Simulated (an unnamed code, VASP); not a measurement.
**Two plane-wave programs on InAs**

```xyz
12
Lattice="4.2977 0.0000 0.0000 0.0000 7.0491 0.0000 0.0000 0.0000 22.6845" Properties=species:S:1:pos:R:3 pbc="T T T"
In    2.1489   -0.3612    7.6007
In    0.0000    3.6910    8.1157
In    0.0000    0.0813   10.7857
In    2.1489    3.6058   11.8989
In    2.1489    0.1665   14.5688
In    4.2977    3.1632   15.0838
As    2.1489    4.3032    6.6947
As    0.0000    0.9836    8.2670
As    0.0000    4.4770   10.6591
As    2.1489    0.9524   12.0254
As    2.1489    4.5080   14.4175
As    4.2977    0.7786   15.9898
```

Alike in both runs: functional PBEsol; k mesh 6 × 4 × 1; occupations gaussian, width 0.03 eV; no spin polarisation.

The unnamed code relaxed the structure, and its values are those at the end. VASP's run is a single point on that final structure, the one shown.

|  | VASP | unnamed code |
| --- | --- | --- |
| version | VASP 6.6.1 | unnamed code |
| potentials or method | VASP PAW PBE potentials, release 64 (In_d, As), cutoff 400 eV | scalar-relativistic, plane waves, PAW |
| valence electrons in the cell | 108 | 168 |

```tsv
	VASP	unnamed code	unnamed code less VASP
gap on the k mesh at the Fermi level (eV)	0.59	0.59	+0.003
least direct gap on the mesh (eV)	0.59	0.59	+0.003
rms of the force components (eV/Å)	0.006	0.001	-0.0052
```

VASP's potentials were made for PBE, not for PBEsol, and the unnamed code warns of the same on its side. With one functional, cell and mesh, what is left measures potentials, basis and numerics. VASP's potentials hold 108 valence electrons a cell and the unnamed code's 168, so a difference there can come from the potentials and not from the codes.

Cost of the runs:

|  | unnamed code | VASP |
| --- | --- | --- |
| wall time | 194 s | not given |
| run on | 4 threads | 1 core |
| processor | Intel Xeon Platinum 8488C (Sapphire Rapids) | Intel Xeon 8259CL |
| launch command | `dft run input.yaml --threads 4 --pin off --max-ram 10240MiB --backend cpu --events-out ev --progress --plain --runs-dir out` | `mpirun -np 1 vasp_std > vasp.out` |

Each run was timed once on a shared host, so it is rough. The unnamed code's time covers its whole relaxation, of 8 steps. The unnamed code was a development build.
